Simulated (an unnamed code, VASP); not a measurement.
## TaF3: VASP beside the unnamed code

```xyz
8
Lattice="3.9012 0.0000 0.0000 0.0000 3.9012 0.0000 0.0000 0.0000 7.8024" Properties=species:S:1:pos:R:3 pbc="T T T"
Ta    0.0000    0.0000    0.0000
Ta    0.0000    0.0000    3.9012
F     1.9506    0.0000    0.0000
F     0.0000    1.9506    0.0000
F     0.0000    0.0000    1.9506
F     1.9506    0.0000    3.9012
F     0.0000    1.9506    3.9012
F     0.0000    0.0000    5.8518
```

Alike in both runs: task single point; functional PBE; k mesh 5 × 5 × 3; occupations gaussian, width 0.05 eV; collinear spin; Hubbard terms Ta d U = 8.0 eV.

|  | VASP | unnamed code |
| --- | --- | --- |
| version | VASP 6.6.1 | unnamed code |
| potentials or method | VASP PAW PBE potentials, release 64 (Ta_pv, F) | scalar-relativistic, plane waves, PAW |
| plane-wave cutoff (eV) | 600 | 420 |
| valence electrons in the cell | 64 | 68 |

```tsv
	VASP	unnamed code	unnamed code less VASP
net moment per atom (μB)	0.00	0.00	0.000
size of the moment on the site where the two differ most (μB)	1.62	0.77	-0.856
```

Site moments also hang on the region over which each program counts them. The programs project onto different local orbitals, so the same U acts differently, and such runs can settle in different states. VASP's potentials hold 64 valence electrons a cell and the unnamed code's 68, so a difference there can come from the potentials and not from the codes. The unnamed code's warnings: specified occupation not kept, symmetry narrowed by occupation matrices.

Neither program's run includes spin-orbit coupling.

Run times:

|  | VASP | unnamed code |
| --- | --- | --- |
| wall time | not given | 64 s |
| run on | 1 core | 4 threads |
| processor | virtual AMD Turin | Arm Neoverse V1 |
| launch command | `mpirun -np 1 vasp_std > vasp.out` | `dft run input.yaml --threads 4 --pin off --max-ram 6144MiB --backend cpu --events-out ev --progress --plain --runs-dir out` |

Each run was timed once on a host shared with other jobs, which can slow it. A run may also have computed things that aren't shown. The unnamed code was a development build. These times show the scale of the cost.
